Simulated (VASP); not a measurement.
# MnO2 (P-3m1) in VASP: notebook

Aim: see how the results for MnO2 move with the level of theory and the settings. Levels: r2SCAN-based global hybrid with 10 % exact exchange, r2SCAN-based global hybrid with 15 % exact exchange. Tasks: single point.

Program: VASP 6.6.1. These are calculated values, not measurements. Logs are shortened: lines on timing, memory, paths and dates and some standing lists are left out, and cuts for length are marked.

**1. The cell of the first run**

Symmetry: P-3m1, No. 164, trigonal system. The conventional cell has a = 2.857 Å, b = 2.857 Å, c = 4.601 Å, α = 90.00°, β = 90.00°, γ = 120.00°. Mn (site symmetry -3m) has 6 O at 1.90 Å within 2.5 Å. O (site symmetry 3m) has 3 Mn at 1.90 Å and 3 O at 2.51 Å within 2.6 Å.

**2. Single point, r2SCAN-based global hybrid with 10 % exact exchange, collinear spin, ferromagnetic start**

POSCAR reads:

```
MnO2
1.0
    2.8565781804      0.0000000000      0.0000000000
   -1.4282890902      2.4738692722      0.0000000000
    0.0000000000      0.0000000000      4.6013740589
Mn O
1 2
Direct
    0.0000000000      0.0000000000      0.5000000000
    0.3333333333      0.6666666667      0.7062925700
    0.6666666667      0.3333333333      0.2937074300
```

INCAR.step1 reads:

```
PREC = Accurate
ENCUT = 520
EDIFF = 1E-5
ISMEAR = -1
SIGMA = 0.05
LREAL = False
LASPH = True
NELM = 150
ALGO = Normal
ISIF = 2
LWAVE = True
LCHARG = False
ISPIN = 2
MAGMOM = 4 0 0
LORBIT = 11
LMAXMIX = 4
NBANDS = 24
GGA = PE
KPAR = 4
```

INCAR.step2 reads:

```
PREC = Accurate
ENCUT = 520
EDIFF = 1E-7
ISMEAR = -1
SIGMA = 0.05
LREAL = False
LASPH = True
NELM = 150
ALGO = Normal
ISIF = 2
LWAVE = False
LCHARG = False
ISPIN = 2
MAGMOM = 4 0 0
LORBIT = 11
LMAXMIX = 4
METAGGA = R2SCAN
LHFCALC = True
AEXX = 0.1
LMIXTAU = True
PRECFOCK = Normal
NBANDS = 24
ISTART = 1
KPAR = 4
```

KPOINTS reads:

```
Automatic mesh
0
Gamma
  6 6 4
```

Potentials or basis: VASP PAW PBE potentials, release 64 (Mn_pv, O).

On the command line:

```
$ cat potpaw_PBE.64/Mn_pv/POTCAR potpaw_PBE.64/O/POTCAR > POTCAR
$ cp INCAR.step1 INCAR
$ mpirun -np 4 vasp_std > vasp.out
$ cp INCAR.step2 INCAR
$ mpirun -np 4 vasp_std > vasp.out
```

OUTCAR:

```text
PREC = Accurate
   ENCUT = 520
   EDIFF = 1E-7
   ISMEAR = -1
   LREAL = False
   LASPH = True
   NELM = 150
   ISIF = 2
   ISPIN = 2
   LORBIT = 11
   METAGGA = R2SCAN
   LHFCALC = True
   AEXX = 0.1
   PRECFOCK = Normal
   ISTART = 1

 ion  position               nearest neighbor table
   1  0.000  0.000  0.500-   2 1.90   3 1.90   3 1.90   2 1.90   3 1.90   2 1.90
   2  0.333  0.667  0.706-   1 1.90   1 1.90   1 1.90
   3  0.667  0.333  0.294-   1 1.90   1 1.90   1 1.90

  LATTYP: Found a hexagonal cell.
 ALAT       =     2.8565781804
 C/A-ratio  =     1.6107992739

  Lattice vectors:

 A1 = (   2.8565781804,   0.0000000000,   0.0000000000)
 A2 = (  -1.4282890902,   2.4738692722,   0.0000000000)
 A3 = (   0.0000000000,   0.0000000000,   4.6013740589)

Analysis of symmetry for initial positions (statically):
=====================================================================
 Subroutine PRICEL returns:
 Original cell was already a primitive cell.

 Routine SETGRP: Setting up the symmetry group for a
 hexagonal supercell.

 Subroutine GETGRP returns: Found 12 space group operations
 (whereof 12 operations were pure point group operations)
 out of a pool of 24 trial point group operations.

The static configuration has the point symmetry D_3d.

Analysis of symmetry for dynamics (positions and initial velocities):
=====================================================================
 Subroutine PRICEL returns:
 Original cell was already a primitive cell.

 Routine SETGRP: Setting up the symmetry group for a
 hexagonal supercell.

 Subroutine GETGRP returns: Found 12 space group operations
 (whereof 12 operations were pure point group operations)
 out of a pool of 24 trial point group operations.

The dynamic configuration has the point symmetry D_3d.

Analysis of structural, dynamic, and magnetic symmetry:
=====================================================================
 Subroutine PRICEL returns:
 Original cell was already a primitive cell.

 Routine SETGRP: Setting up the symmetry group for a
 hexagonal supercell.

 Subroutine GETGRP returns: Found 12 space group operations
 (whereof 12 operations were pure point group operations)
 out of a pool of 24 trial point group operations.

The overall configuration has the point symmetry D_3d.

 Subroutine INISYM returns: Found 12 space group operations
 (whereof 12 operations are pure point group operations),
 and found     1 'primitive' translations

----------------------------------------------------------------------------------------

                                     Primitive cell

  volume of cell :      32.5170

  direct lattice vectors                    reciprocal lattice vectors
     2.856578180  0.000000000  0.000000000     0.350069187  0.202112539  0.000000000
    -1.428289090  2.473869272  0.000000000     0.000000000  0.404225078  0.000000000
     0.000000000  0.000000000  4.601374059     0.000000000  0.000000000  0.217326387

  length of vectors
     2.856578180  2.856578180  4.601374059     0.404225078  0.404225078  0.217326387

  position of ions in fractional coordinates (direct lattice)
     0.000000000  0.000000000  0.500000000
     0.333333333  0.666666667  0.706292570
     0.666666667  0.333333333  0.293707430

  ion indices of the primitive-cell ions
   primitive index   ion index
                 1           1
                 2           2
                 3           3

----------------------------------------------------------------------------------------

 KPOINTS: Automatic mesh

Automatic generation of k-mesh.
 Grid dimensions read from file:
 generate k-points for:    6    6    4

 Generating k-lattice:

  Cartesian coordinates                     Fractional coordinates (reciprocal lattice)
     0.058344864  0.033685423  0.000000000     0.166666667  0.000000000  0.000000000
     0.000000000  0.067370846  0.000000000     0.000000000  0.166666667  0.000000000
     0.000000000  0.000000000  0.054331597     0.000000000  0.000000000  0.250000000

  Length of vectors
     0.067370846  0.067370846  0.054331597

  Shift w.r.t. Gamma in fractional coordinates (k-lattice)
     0.000000000  0.000000000  0.000000000

 Subroutine IBZKPT returns following result:
 ===========================================

 Found     24 irreducible k-points:

 Following reciprocal coordinates:
            Coordinates               Weight
  0.000000  0.000000  0.000000      1.000000
  0.166667  0.000000  0.000000      6.000000
  0.333333 -0.000000  0.000000      6.000000
  0.500000  0.000000  0.000000      3.000000
  0.166667  0.166667  0.000000      6.000000
  0.333333  0.166667  0.000000     12.000000
[... 16 lines left out ...]
  0.333333  0.166667  0.500000     12.000000
  0.333333  0.333333  0.500000      2.000000
   k-points           NKPTS =     24   k-points in BZ     NKDIM =    144   number of bands    NBANDS=     24
   number of dos      NEDOS =    301   number of ions     NIONS =      3
   total plane-waves  NPLWV =  20736
   dimension x,y,z NGX =    24 NGY =   24 NGZ =   36
   dimension x,y,z NGXF=    48 NGYF=   48 NGZF=   72
   ions per type =               1   2
   NGX,Y,Z   is equivalent  to a cutoff of  13.97, 13.97, 13.01 a.u.
   NGXF,Y,Z  is equivalent  to a cutoff of  27.93, 27.93, 26.01 a.u.
 SYSTEM =  unknown system
   PREC   = accura    normal or accurate (medium, high low for compatibility)
   ISTART =      1    job   : 0-new  1-cont  2-samecut
   ICHARG =      0    charge: 1-file 2-atom 10-const
   ISPIN  =      2    spin polarized calculation?
   LNONCOLLINEAR =      F non collinear calculations
   LSORBIT =      F    spin-orbit coupling
   LASPH  =      T    aspherical Exc in radial PAW
   ENCUT  =  520.0 eV  38.22 Ry    6.18 a.u.   5.31  5.31  8.56*2*pi/ulx,y,z
   NELM   =    150;   NELMIN=  2; NELMDL=  0     # of ELM steps
   EDIFF  = 0.1E-06   stopping-criterion for ELM
   LREAL  =      F    real-space projection
   EDIFFG = 0.1E-05   stopping-criterion for IOM
   NSW    =      0    number of steps for IOM
   IBRION =     -1    ionic relax: 0-MD 1-quasi-New 2-CG
   NFREE  =      0    steps in history (QN), initial steepest desc. (CG)
   ISIF   =      2    stress and relaxation
   ISYM   =      3    0-nonsym 1-usesym 2-fastsym
   POTIM  = 0.5000    time-step for ionic-motion
   TEBEG  =    0.0;   TEEND  =   0.0 temperature during run
   PSTRESS=    0.0 pullay stress
   NELECT =      25.0000    total number of electrons
   NUPDOWN=      -1.0000    fix difference up-down
   EMIN   =  10.00;   EMAX   =-10.00  energy-range for DOS
   EFERMI =   0.00;   METHOD = LEGACY
   ISMEAR =    -1;   SIGMA  =   0.05  broadening in eV -4-tet -1-fermi 0-gaus
   EFERMI_NEDOS =   21; number of points for ismear=-14 and -15
   IALGO  =     38    algorithm
   IMIX   =      1    mixing-type and parameters
     AMIX     =   0.40;   BMIX     =  1.00
     AMIX_MAG =   1.60;   BMIX_MAG =  1.00
  volume/ion in A,a.u.               =      10.84        73.15
  Fermi-wavevector in a.u.,A,eV,Ry     =   1.499747  2.834111 30.602787  2.249241
  Thomas-Fermi vector in A             =   2.611337
   LORBIT       =     11    0 simple, 1 ext, 2 COOP (PROOUT), +10 PAW based schemes
   METAGGA = R2SCAN    functional components
   LHFCALC =     T    Hartree Fock is set to
   PRECFOCK=normal    Normal, Fast or Accurate (Low or Medium for compatibility)
   ENCUT4O =  -1.0   cutoff for four orbital integrals eV
   NKREDX  =     1    reduce k-point grid by
   NKREDY  =     1    reduce k-point grid by
   NKREDZ  =     1    reduce k-point grid by
   AEXX    =    0.1000 exact exchange contribution
   HFSCREEN=    0.0000 screening length (either q_TF or 0.3 A-1)
   HFSCREENC=   0.0000 screening length for correlation (either q_TF or 0.3 A-1)
   ENCUTFOCK=  -1.0 apply spherical cutoff to Coloumb kernel
   IVDW    =     0    specifies the selected vdW correction
   LEPSILON=     F    determine dielectric tensor
   LRPA    =     F    only Hartree local field effects (RPA)
 spin polarized calculation
  energy-cutoff  :      520.00
  volume of cell :       32.52
 maximum number of plane-waves:       885
 NGX is ok and might be reduce to    24

 number of electron      24.9999997 magnetization       2.9999998

 Free energy of the ion-electron system (eV)
  ---------------------------------------------------
  ext. energy  EPLUGINS =         0.00000000
  ---------------------------------------------------
  free energy    TOTEN  =       -35.77329618 eV

  energy without entropy =      -35.77329618  energy(sigma->0) =      -35.77329618

 E-fermi :   2.8235     XC(G=0): -10.5361

 val. band max:        1.6789156137   @ k =   0.1667   0.0000   0.5000
 cond. band min:       4.8069236377   @ k =   0.0000   0.3333   0.2500
 fundamental gap:      3.1280080240
 Fermi energy:         2.8234828736

 spin component 1

 k-point     1 :       0.0000    0.0000    0.0000
  band No.  band energies     occupation
      1     -51.7821      1.00000
      2     -51.7389      1.00000
      3     -51.7388      1.00000
      4     -18.7910      1.00000
      5     -16.4143      1.00000
      6      -4.7422      1.00000
[... 637 lines left out ...]
     23      25.4341      0.00000
     24      27.5649      0.00000
 Fermi energy:         2.8234828736

 spin component 2

 k-point     1 :       0.0000    0.0000    0.0000
  band No.  band energies     occupation
      1     -47.1563      1.00000
      2     -47.1562      1.00000
      3     -46.9516      1.00000
      4     -18.7851      1.00000
      5     -16.4376      1.00000
      6      -3.3078      1.00000
[... 637 lines left out ...]
     23      26.4316      0.00000
     24      28.7065      0.00000

------------------------ aborting loop because EDIFF is reached ----------------------------------------

  FORCE on cell =-STRESS in cart. coord.  units (eV):
  Direction    XX          YY          ZZ          XY          YZ          ZX
  --------------------------------------------------------------------------------------
  -------------------------------------------------------------------------------------
  Total       -0.3605388     -0.3605388     -0.3184616     -0.0000000      0.0000000     -0.0000000
  in kB      -17.7644659    -17.7644659    -15.6912421     -0.0000000      0.0000000     -0.0000000
  external PRESSURE =     -17.0733913 kB  Pullay stress =       0.0000000 kB

 VOLUME and BASIS-vectors are now :
 -----------------------------------------------------------------------------
  energy-cutoff  :      520.00
  volume of cell :       32.52
      direct lattice vectors                 reciprocal lattice vectors
     2.856578180  0.000000000  0.000000000     0.350069187  0.202112539  0.000000000
    -1.428289090  2.473869272  0.000000000     0.000000000  0.404225078  0.000000000
     0.000000000  0.000000000  4.601374059     0.000000000  0.000000000  0.217326387

 POSITION                                       TOTAL-FORCE (eV/Angst)
 -----------------------------------------------------------------------------------
      0.00000      0.00000      2.30069         0.000000      0.000000      0.000000
     -0.00000      1.64925      3.24992         0.000000     -0.000000     -0.193132
      1.42829      0.82462      1.35146        -0.000000      0.000000      0.193132
 -----------------------------------------------------------------------------------
    total drift:                               -0.000000     -0.000000      0.000000

  FREE ENERGIE OF THE ION-ELECTRON SYSTEM (eV)
  ---------------------------------------------------
  free  energy   TOTEN  =       -35.7732961837 eV

  energy  without entropy=      -35.7732961837  energy(sigma->0) =      -35.77329618

 total charge

# of ion       s       p       d       tot
------------------------------------------
    1        0.388   6.478   4.821  11.687
    2        1.587   3.458   0.000   5.045
    3        1.587   3.458   0.000   5.045
--------------------------------------------------
tot          3.561  13.395   4.821  21.777

 magnetization (x)

# of ion       s       p       d       tot
------------------------------------------
    1        0.031   0.041   2.933   3.005
    2        0.003  -0.026   0.000  -0.023
    3        0.003  -0.026   0.000  -0.023
--------------------------------------------------
tot          0.037  -0.010   2.933   2.960
```

Wall time 50 min (4 MPI ranks of AMD EPYC 7R13 (Zen 3), shared host); peak memory 0.19 GiB.

What came out:

```
Free energy                                           : -35.7733 eV
Pressure                                              : -1.7 GPa
Largest force                                         : 0.193 eV/Å
Band gap on the k mesh                                : 3.13 eV (least direct gap 3.45 eV)
Net moment                                            : 3.00 μB per cell
Site moments                                          : Mn +3.00; O -0.02 μB
Valence electrons inside the program's atomic spheres : Mn 11.69; O 5.04
```

Forces on the atoms (eV/Å):
```
Mn   0.000  0.000  0.000
O    0.000  0.000 -0.193
O    0.000  0.000  0.193
```

Levels at points of the mesh, in eV from the valence-band top:
Spin up:
```tsv
k point	band 10	band 11	band 12	band 13	band 14	band 15	band 16	band 17	band 18	band 19
(0.00, 0.00, 0.00)	-3.06	-0.67	-0.63	-0.63	-0.43	4.50	4.50	9.31	12.68	17.46
(0.50, 0.00, 0.00)	-2.70	-2.30	-2.29	-1.80	-1.15	3.67	4.44	14.13	15.12	16.51
(0.00, 0.00, 0.50)	-3.07	-1.80	-0.67	-0.67	-0.19	4.56	4.56	11.48	11.83	15.91
(0.50, 0.00, 0.50)	-2.70	-2.25	-2.19	-1.40	-1.13	3.70	4.33	13.19	15.40	16.51
```
Spin down:
| k point | band 8 | band 9 | band 10 | band 11 | band 12 | band 13 | band 14 | band 15 |
| --- | --- | --- | --- | --- | --- | --- | --- | --- |
| (0.00, 0.00, 0.00) | -4.59 | -0.73 | -0.73 | -0.33 | 3.32 | 3.32 | 4.98 | 6.33 |
| (0.50, 0.00, 0.00) | -3.73 | -2.52 | -2.33 | -1.69 | 3.51 | 4.18 | 4.49 | 5.82 |
| (0.00, 0.00, 0.50) | -4.03 | -1.72 | -0.78 | -0.78 | 3.32 | 3.32 | 5.09 | 6.38 |
| (0.50, 0.00, 0.50) | -3.80 | -2.39 | -2.23 | -1.01 | 3.52 | 4.17 | 4.48 | 5.79 |

Caveat: the k points lie up to 0.42 Å⁻¹ apart; the PAW data sets were made with another functional, which shifts forces and pressure a little; a cell with one magnetic atom can't hold antiferromagnetic order, which such compounds often take. A k mesh can miss the band edges.

**3. Single point, r2SCAN-based global hybrid with 15 % exact exchange, collinear spin, ferromagnetic start**

POSCAR is that of step 2.

Changes to INCAR.step1 since step 2:

```diff
@@ -16,4 +16,4 @@
 LMAXMIX = 4
+GGA = PE
 NBANDS = 24
-GGA = PE
 KPAR = 4
```

Changes to INCAR.step2 since step 2:

```diff
@@ -2,3 +2,3 @@
 ENCUT = 520
-EDIFF = 1E-7
+EDIFF = 1E-6
 ISMEAR = -1
@@ -18,7 +18,7 @@
 LHFCALC = True
-AEXX = 0.1
+AEXX = 0.15
 LMIXTAU = True
 PRECFOCK = Normal
+ISTART = 1
 NBANDS = 24
-ISTART = 1
 KPAR = 4
```

KPOINTS reads:

```
regular mesh
0
Gamma
  6 6 4
```

Potentials or basis: VASP PAW PBE potentials, release 64 (Mn_pv, O).

On the command line:

```
$ cat potpaw_PBE.64/Mn_pv/POTCAR potpaw_PBE.64/O/POTCAR > POTCAR
$ cp INCAR.step1 INCAR
$ mpirun -np 4 vasp_std > vasp.out
$ cp INCAR.step2 INCAR
$ mpirun -np 4 vasp_std > vasp.out
```

Wall time 30 min (4 MPI ranks of AMD EPYC 7R13 (Zen 3), shared host); peak memory 0.19 GiB.

The run converged. Its results:

- Free energy: -37.4162 eV
- Pressure: -2.7 GPa
- Largest force: 0.290 eV/Å
- Band gap on the k mesh: 3.55 eV (least direct gap 3.84 eV)
- Net moment: 3.00 μB per cell
- Site moments: Mn +3.04; O -0.04 μB
- Valence electrons inside the program's atomic spheres: Mn 11.68; O 5.05

Forces in eV/Å, atoms in the order of the input:
```
Mn   0.000  0.000  0.000
O    0.000  0.000 -0.290
O    0.000  0.000  0.290
```

Stress tensor (GPa, compression positive):
```
-2.81  0.00  0.00
 0.00 -2.81  0.00
 0.00  0.00 -2.43
```

Levels at points of the mesh, in eV from the valence-band top:
Spin up:
```
           k point  band 12  band 13  band 14  band 15  band 16  band 17
(0.00, 0.00, 0.00)    -0.52    -0.52    -0.35     4.95     4.95     9.81
(0.50, 0.00, 0.00)    -2.24    -1.74    -1.28     4.10     4.90    14.65
(0.00, 0.00, 0.50)    -0.57    -0.57    -0.32     5.01     5.01    11.98
(0.50, 0.00, 0.50)    -2.13    -1.56    -1.06     4.15     4.79    13.68
```
Spin down:
| k point | band 7 | band 8 | band 9 | band 10 | band 11 | band 12 | band 13 | band 14 | band 15 | band 16 |
| --- | --- | --- | --- | --- | --- | --- | --- | --- | --- | --- |
| (0.00, 0.00, 0.00) | -4.59 | -4.59 | -0.68 | -0.68 | -0.29 | 3.94 | 3.94 | 5.63 | 6.91 | 6.91 |
| (0.50, 0.00, 0.00) | -3.89 | -3.71 | -2.49 | -2.32 | -1.67 | 4.11 | 4.82 | 5.14 | 6.41 | 6.93 |
| (0.00, 0.00, 0.50) | -4.57 | -4.04 | -1.70 | -0.73 | -0.73 | 3.94 | 3.94 | 5.73 | 6.96 | 6.96 |
| (0.50, 0.00, 0.50) | -4.30 | -3.79 | -2.36 | -2.22 | -0.98 | 4.13 | 4.81 | 5.14 | 6.38 | 6.86 |

Caveat: the k points lie up to 0.42 Å⁻¹ apart; the PAW data sets were made with another functional, which shifts forces and pressure a little; a cell with one magnetic atom can't hold antiferromagnetic order, which such compounds often take.
